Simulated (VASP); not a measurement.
Input of a VASP 6.6.1 run:

The input INCAR:

```
SYSTEM = Cr
PREC = Accurate ; ENCUT = 520
EDIFF = 1E-7 ; ISMEAR = 0
SIGMA = 0.15 ; LREAL = .False.
LASPH = .True. ; NELM = 80
ALGO = Fast ; ISIF = 2
LWAVE = .False. ; LCHARG = .False.
GGA = PE ; NBANDS = 12
```

File KPOINTS:

```
regular mesh
0
Gamma
  24 24 24
  0 0 0
```

The input POSCAR:

```
Cr
1.0
   -1.4996280000      1.4996280000      1.3842720000
    1.4996280000     -1.4996280000      1.3842720000
    1.4996280000      1.4996280000     -1.3842720000
Cr
1
Direct
    0.0000000000      0.0000000000      0.0000000000
```

Potentials or basis: VASP PAW PBE potentials, release 64 (Cr_pv).

Run with:

```sh
$ cat potpaw_PBE.64/Cr_pv/POTCAR > POTCAR
$ mpirun -np 1 vasp_std > vasp.out
```

Question: Predict the pressure.

Answer: -15.9 GPa.

Question: Predict the band gap on the k mesh.

Answer: Zero (band 6 reaches 12.10 eV, above the bottom of band 7 at 9.21 eV).

Stress tensor (GPa, compression positive):
```
-23.67   0.00   0.00
  0.00 -23.67   0.00
  0.00   0.00  -0.47
```

Caveat: the cell differs from its parent crystal (strain +0.040 along x and y, -0.040 along z); the run has no spin polarisation. Spin polarisation is off, so any magnetic state and its effect on volume and gap are missing.

Cost: the PBE single point behind this took 57 s on one MPI rank of Intel Xeon Platinum 8559C (Emerald Rapids). The host was shared with other jobs, which can slow a run.
